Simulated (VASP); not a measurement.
# Cr (Fm-3m) in VASP: notebook

Cr is run at these levels: BLYP; tasks: single point.

All numbers are computed with VASP 6.6.1; they aren't measurements. Logs are shortened: lines on timing, memory, paths and dates and some standing lists are left out, and cuts for length are marked.

### 1 The cell of the first run

Symmetry: Fm-3m, No. 225, cubic system. The conventional cell has a = 3.562 Å, b = 3.562 Å, c = 3.562 Å, α = 90.00°, β = 90.00°, γ = 90.00°. Cr (site symmetry m-3m) has 12 Cr at 2.52 Å within 3.3 Å.

### 2 Single point, BLYP (volume scaled by 0.92)

INCAR reads:

```
AGGAC = 1.0
AGGAX = 1.0
ALDAC = 0.0
ALDAX = 1.0
ALGO = Normal
EDIFF = 1E-6
ENCUT = 520
GGA = B5
ISIF = 2
ISMEAR = -1
LASPH = T
LCHARG = F
LREAL = F
LWAVE = F
NBANDS = 12
NELM = 60
PREC = Accurate
SIGMA = 0.1
```

KPOINTS reads:

```
k-points
0
Gamma
  17 17 17
```

POSCAR reads:

```
Cr
1.0
    0.0000000000      1.7812269998      1.7812269998
    1.7812269998      0.0000000000      1.7812269998
    1.7812269998      1.7812269998      0.0000000000
Cr
1
Direct
    0.0000000000      0.0000000000      0.0000000000
```

Potentials or basis: VASP PAW PBE potentials, release 64 (Cr_pv).

The run is started by

```console
$ cat potpaw_PBE.64/Cr_pv/POTCAR > POTCAR
$ mpirun -np 1 vasp_std > vasp.out
```

OUTCAR:

```text
EDIFF = 1E-6
   ENCUT = 520
   GGA = B5
   ISIF = 2
   ISMEAR = -1
   LASPH = T
   LREAL = F
   NELM = 60
   PREC = Accurate

 ion  position               nearest neighbor table
   1  0.000  0.000  0.000-

  LATTYP: Found a face centered cubic cell.
 ALAT       =     3.5624539996

  Lattice vectors:

 A1 = (   0.0000000000,   1.7812269998,   1.7812269998)
 A2 = (   1.7812269998,   0.0000000000,   1.7812269998)
 A3 = (   1.7812269998,   1.7812269998,   0.0000000000)

Analysis of symmetry for initial positions (statically):
=====================================================================
 Subroutine PRICEL returns:
 Original cell was already a primitive cell.

 Routine SETGRP: Setting up the symmetry group for a
 face centered cubic supercell.

 Subroutine GETGRP returns: Found 48 space group operations
 (whereof 48 operations were pure point group operations)
 out of a pool of 48 trial point group operations.

The static configuration has the point symmetry O_h .

Analysis of symmetry for dynamics (positions and initial velocities):
=====================================================================
 Subroutine PRICEL returns:
 Original cell was already a primitive cell.

 Routine SETGRP: Setting up the symmetry group for a
 face centered cubic supercell.

 Subroutine GETGRP returns: Found 48 space group operations
 (whereof 48 operations were pure point group operations)
 out of a pool of 48 trial point group operations.

The dynamic configuration has the point symmetry O_h .

 Subroutine INISYM returns: Found 48 space group operations
 (whereof 48 operations are pure point group operations),
 and found     1 'primitive' translations

----------------------------------------------------------------------------------------

                                     Primitive cell

  volume of cell :      11.3028

  direct lattice vectors                    reciprocal lattice vectors
     0.000000000  1.781227000  1.781227000    -0.280705379  0.280705379  0.280705379
     1.781227000  0.000000000  1.781227000     0.280705379 -0.280705379  0.280705379
     1.781227000  1.781227000  0.000000000     0.280705379  0.280705379 -0.280705379

  length of vectors
     2.519035381  2.519035381  2.519035381     0.486195978  0.486195978  0.486195978

  position of ions in fractional coordinates (direct lattice)
     0.000000000  0.000000000  0.000000000

  ion indices of the primitive-cell ions
   primitive index   ion index
                 1           1

----------------------------------------------------------------------------------------

 KPOINTS: k-points

Automatic generation of k-mesh.
 Grid dimensions read from file:
 generate k-points for:   17   17   17

 Generating k-lattice:

  Cartesian coordinates                     Fractional coordinates (reciprocal lattice)
    -0.016512081  0.016512081  0.016512081     0.058823529  0.000000000  0.000000000
     0.016512081 -0.016512081  0.016512081     0.000000000  0.058823529  0.000000000
     0.016512081  0.016512081 -0.016512081     0.000000000  0.000000000  0.058823529

  Length of vectors
     0.028599763  0.028599763  0.028599763

  Shift w.r.t. Gamma in fractional coordinates (k-lattice)
     0.000000000  0.000000000  0.000000000

 Subroutine IBZKPT returns following result:
 ===========================================

 Found    165 irreducible k-points:

 Following reciprocal coordinates:
            Coordinates               Weight
  0.000000  0.000000  0.000000      1.000000
  0.058824  0.000000  0.000000      8.000000
  0.117647  0.000000  0.000000      8.000000
  0.176471  0.000000  0.000000      8.000000
  0.235294  0.000000  0.000000      8.000000
  0.294118  0.000000  0.000000      8.000000
[... 16 lines left out ...]
 -0.176471  0.058824  0.000000     24.000000
 -0.117647  0.058824  0.000000     24.000000
 [... further k-points ...]
   k-points           NKPTS =    165   k-points in BZ     NKDIM =    165   number of bands    NBANDS=     12
   number of dos      NEDOS =    301   number of ions     NIONS =      1
   total plane-waves  NPLWV =   8000
   dimension x,y,z NGX =    20 NGY =   20 NGZ =   20
   dimension x,y,z NGXF=    40 NGYF=   40 NGZF=   40
   ions per type =               1
   NGX,Y,Z   is equivalent  to a cutoff of  13.20, 13.20, 13.20 a.u.
   NGXF,Y,Z  is equivalent  to a cutoff of  26.40, 26.40, 26.40 a.u.
 SYSTEM =  unknown system
   PREC   = accura    normal or accurate (medium, high low for compatibility)
   ISTART =      0    job   : 0-new  1-cont  2-samecut
   ICHARG =      2    charge: 1-file 2-atom 10-const
   ISPIN  =      1    spin polarized calculation?
   LNONCOLLINEAR =      F non collinear calculations
   LSORBIT =      F    spin-orbit coupling
   LASPH  =      T    aspherical Exc in radial PAW
   ENCUT  =  520.0 eV  38.22 Ry    6.18 a.u.   4.68  4.68  4.68*2*pi/ulx,y,z
   NELM   =     60;   NELMIN=  2; NELMDL= -5     # of ELM steps
   EDIFF  = 0.1E-05   stopping-criterion for ELM
   LREAL  =      F    real-space projection
   EDIFFG = 0.1E-04   stopping-criterion for IOM
   NSW    =      0    number of steps for IOM
   IBRION =     -1    ionic relax: 0-MD 1-quasi-New 2-CG
   NFREE  =      0    steps in history (QN), initial steepest desc. (CG)
   ISIF   =      2    stress and relaxation
   ISYM   =      2    0-nonsym 1-usesym 2-fastsym
   POTIM  = 0.5000    time-step for ionic-motion
   TEBEG  =    0.0;   TEEND  =   0.0 temperature during run
   PSTRESS=    0.0 pullay stress
   NELECT =      12.0000    total number of electrons
   NUPDOWN=      -1.0000    fix difference up-down
   EMIN   =  10.00;   EMAX   =-10.00  energy-range for DOS
   EFERMI =   0.00;   METHOD = LEGACY
   ISMEAR =    -1;   SIGMA  =   0.10  broadening in eV -4-tet -1-fermi 0-gaus
   EFERMI_NEDOS =   21; number of points for ismear=-14 and -15
   IALGO  =     38    algorithm
   IMIX   =      4    mixing-type and parameters
     AMIX     =   0.40;   BMIX     =  1.00
     AMIX_MAG =   1.60;   BMIX_MAG =  1.00
  volume/ion in A,a.u.               =      11.30        76.28
  Fermi-wavevector in a.u.,A,eV,Ry     =   1.670088  3.156008 37.949280  2.789193
  Thomas-Fermi vector in A             =   2.755647
   LORBIT       =      0    0 simple, 1 ext, 2 COOP (PROOUT), +10 PAW based schemes
   GGA     = B5    functional components
   LHFCALC =     F    Hartree Fock is set to
   AEXX    =    0.0000 exact exchange contribution
   IVDW    =     0    specifies the selected vdW correction
   LEPSILON=     F    determine dielectric tensor
   LRPA    =     F    only Hartree local field effects (RPA)
 non-spin polarized calculation
  energy-cutoff  :      520.00
  volume of cell :       11.30
 maximum number of plane-waves:       316
   NGX =  9   NGY =  9   NGZ =  9

 number of electron      12.0000000 magnetization

 Free energy of the ion-electron system (eV)
  ---------------------------------------------------
  ext. energy  EPLUGINS =         0.00000000
  ---------------------------------------------------
  free energy    TOTEN  =        -7.92565108 eV

  energy without entropy =       -7.87114520  energy(sigma->0) =       -7.89839814

 E-fermi :  11.5192     XC(G=0): -13.2031

 val. band max:       11.5183780841   @ k =   0.2353   0.1765   0.0588
 cond. band min:      11.5256388858   @ k =   0.2353   0.1176   0.0588
 fundamental gap:      0.0072608017
 Fermi energy:        11.5192076768

 k-point     1 :       0.0000    0.0000    0.0000
  band No.  band energies     occupation
      1     -30.6237      2.00000
      2     -30.6237      2.00000
      3     -30.6237      2.00000
      4       4.0615      2.00000
      5      11.0015      1.98877
      6      11.0015      1.98877
      7      11.0015      1.98877
      8      12.9134      0.00000
      9      12.9134      0.00000
     10      18.7883      0.00000
     11      31.8302      0.00000
     12      37.7573      0.00000

 k-point     2 :       0.0588    0.0000    0.0000
  band No.  band energies     occupation
      1     -30.6589      2.00000
      2     -30.6281      2.00000
      3     -30.6281      2.00000
      4       4.2090      2.00000
      5      10.9313      1.99442
      6      11.0516      1.98153
      7      11.0516      1.98153
      8      12.8850      0.00000
      9      12.8850      0.00000
     10      18.7882      0.00000
     11      31.9050      0.00000
     12      36.5408      0.00000

 k-point     3 :       0.1176    0.0000    0.0000
  band No.  band energies     occupation
      1     -30.7591      2.00000
      2     -30.6405      2.00000
      3     -30.6405      2.00000
      4       4.6368      2.00000
      5      10.7465      1.99912
      6      11.1794      1.93528
      7      11.1794      1.93528
      8      12.8254      0.00000
      9      12.8254      0.00000
     10      18.7882      0.00000
     11      31.9210      0.00000
     12      34.4970      0.00000
[... 286 lines left out ...]
 k-point    23 :      -0.1765    0.0588    0.0000
  band No.  band energies     occupation
      1     -30.9750      2.00000
      2     -30.6993      2.00000
      3     -30.6568      2.00000
      4       5.6687      2.00000
      5      10.3753      1.99998
      6      11.3468      1.69719
      7      11.4091      1.50079
      8      12.5815      0.00005
      9      13.1075      0.00000
     10      18.7882      0.00000
     11      30.3555      0.00000
     12      32.8286      0.00000

 k-point    24 :      -0.1176    0.0588    0.0000
  band No.  band energies     occupation
      1     -30.8195      2.00000
      2     -30.6728      2.00000
      3     -30.6394      2.00000
      4       4.9570      2.00000
      5      10.5928      1.99981
      6      11.2742      1.84111
      7      11.2826      1.82843
      8      12.6239      0.00003
      9      12.9701      0.00000
     10      18.7882      0.00000
     11      31.8335      0.00000
     12      33.6471      0.00000

 [... further k-points ...]

------------------------ aborting loop because EDIFF is reached ----------------------------------------

  FORCE on cell =-STRESS in cart. coord.  units (eV):
  Direction    XX          YY          ZZ          XY          YZ          ZX
  --------------------------------------------------------------------------------------
  -------------------------------------------------------------------------------------
  Total        1.4980175      1.4980175      1.4980175     -0.0000000      0.0000000      0.0000000
  in kB      212.3438424    212.3438424    212.3438424     -0.0000000      0.0000000      0.0000000
  external PRESSURE =     212.3438424 kB  Pullay stress =       0.0000000 kB

 VOLUME and BASIS-vectors are now :
 -----------------------------------------------------------------------------
  energy-cutoff  :      520.00
  volume of cell :       11.30
      direct lattice vectors                 reciprocal lattice vectors
     0.000000000  1.781227000  1.781227000    -0.280705379  0.280705379  0.280705379
     1.781227000  0.000000000  1.781227000     0.280705379 -0.280705379  0.280705379
     1.781227000  1.781227000  0.000000000     0.280705379  0.280705379 -0.280705379

 POSITION                                       TOTAL-FORCE (eV/Angst)
 -----------------------------------------------------------------------------------
      0.00000      0.00000      0.00000        -0.000000     -0.000000      0.000000
 -----------------------------------------------------------------------------------
    total drift:                                0.000000      0.000000      0.000000

  FREE ENERGIE OF THE ION-ELECTRON SYSTEM (eV)
  ---------------------------------------------------
  free  energy   TOTEN  =        -7.9256510821 eV

  energy  without entropy=       -7.8711451971  energy(sigma->0) =       -7.89839814
```

Wall time 21 s (1 thread of Intel Xeon Platinum 8375C at 2.90GHz (Ice Lake), shared host); peak memory 0.14 GiB.

Results:

| Property | Result |
| --- | --- |
| Free energy | -7.9257 eV |
| Pressure | 21.2 GPa |
| Band gap on the k mesh | zero (band 6 reaches 14.16 eV, above the bottom of band 7 at 11.00 eV) |

Caveat: the cell differs from its parent crystal (volume scaled by 0.92); the PAW data sets were made with another functional, which shifts forces and pressure a little; the run has no spin polarisation. Spin polarisation is off, so any magnetic state and its effect on volume and gap are missing.

### 3 Single point, BLYP

This run uses another cell than the first one, of 12.29 Å³/atom, 1.087 times its volume.

INCAR reads:

```
SYSTEM = Cr
PREC = Accurate
ENCUT = 520
EDIFF = 1E-6
ISMEAR = -1
SIGMA = 0.1
LREAL = .False.
LASPH = .True.
NELM = 80
ALGO = Normal
ISIF = 2
LWAVE = .False.
LCHARG = .True.
GGA = B5
ALDAX = 1.0
AGGAX = 1.0
AGGAC = 1.0
ALDAC = 0.0
LELF = .True.
LVHAR = .True.
NBANDS = 12
```

KPOINTS reads:

```
Automatic mesh
0
Gamma
  24 24 24
  0 0 0
```

POSCAR reads:

```
Cr
1.0
    0.0000000000      1.8314286076      1.8314286076
    1.8314286076      0.0000000000      1.8314286076
    1.8314286076      1.8314286076      0.0000000000
Cr
1
Direct
    0.0000000000      0.0000000000      0.0000000000
```

Potentials or basis: VASP PAW PBE potentials, release 64 (Cr_pv).

The run is started by

```console
$ cat potpaw_PBE.64/Cr_pv/POTCAR > POTCAR
$ mpirun -np 1 vasp_std > vasp.out
```

It took 45 s on 1 thread of Intel Xeon Platinum 8375C at 2.90GHz (Ice Lake), shared host; peak memory 0.17 GiB.

Results (log left out):

```
Free energy            : -7.9858 eV
Pressure               : -0.2 GPa
Band gap on the k mesh : zero (band 6 reaches 12.73 eV, above the bottom of band 7 at 9.91 eV)
```

Levels at points of the mesh, in eV from the Fermi level:
| k point | band 2 | band 3 | band 4 | band 5 | band 6 | band 7 | band 8 | band 9 | band 10 | band 11 |
| --- | --- | --- | --- | --- | --- | --- | --- | --- | --- | --- |
| (0.00, 0.00, 0.00) | -42.28 | -42.28 | -7.20 | -0.45 | -0.45 | -0.45 | 1.25 | 1.25 | 7.17 | 19.77 |
| (0.50, 0.00, 0.00) | -42.38 | -42.38 | -3.74 | -0.54 | -0.54 | 1.01 | 2.37 | 2.37 | 7.17 | 9.01 |
| (0.50, 0.50, 0.00) | -42.56 | -42.56 | -3.85 | -3.13 | 2.36 | 2.65 | 2.65 | 3.74 | 7.17 | 12.08 |

Caveat: the PAW data sets were made with another functional, which shifts forces and pressure a little; the run has no spin polarisation. Spin polarisation is off, so any magnetic state and its effect on volume and gap are missing.
